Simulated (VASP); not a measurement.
Here is a VASP 6.6.1 calculation.

Contents of INCAR:

```
PREC = Accurate
ENCUT = 500
EDIFF = 1E-6
ISMEAR = 0
SIGMA = 0.05
LREAL = F
LASPH = T
NELM = 120
ALGO = Normal
ISIF = 2
LWAVE = F
LCHARG = F
GGA = PE
NBANDS = 35
GGA_COMPAT = F
```

Contents of KPOINTS:

```
Automatic mesh
0
Gamma
  6 6 2
```

The input POSCAR:

```
PbS2
1.0
    3.8193840431      0.0000000000      0.0000000000
   -1.9096920216      3.3076836081      0.0000000000
    0.0000000000      0.0000000000     10.9514481940
Pb S
2 4
Direct
    0.3333333333      0.6666666667      0.2500000000
    0.6666666667      0.3333333333      0.7500000000
    0.6666666667      0.3333333333      0.4045812481
    0.6666666667      0.3333333333      0.0954187519
    0.3333333333      0.6666666667      0.9045812481
    0.3333333333      0.6666666667      0.5954187519
```

Potentials or basis: VASP PAW PBE potentials, release 64 (Pb_d, S).

Launch:

```sh
$ cat potpaw_PBE.64/Pb_d/POTCAR potpaw_PBE.64/S/POTCAR > POTCAR
$ mpirun -np 1 vasp_std > vasp.out
```

**Question.** Estimate the pressure.

**Answer.** 2.4 GPa.

**Question.** Estimate the band gap on the k mesh.

**Answer.** Zero (bands 26 and 27 overlap by 0.54 eV).

Forces on the atoms (eV/Å):
```
Pb   0.000  0.000  0.000
Pb   0.000  0.000  0.000
S    0.000  0.000  0.231
S    0.000  0.000 -0.231
S    0.000  0.000  0.231
S    0.000  0.000 -0.231
```

Caveat: semilocal functionals underestimate gaps, and a narrow one can read as zero; spin-orbit coupling is left out, which moves the levels of the heavy elements.

Cost: the PBE single point behind this (6 atoms in its input) took 86 s of wall time on one MPI rank of Intel Xeon (Emerald Rapids). The host was shared with other jobs, which can slow a run.
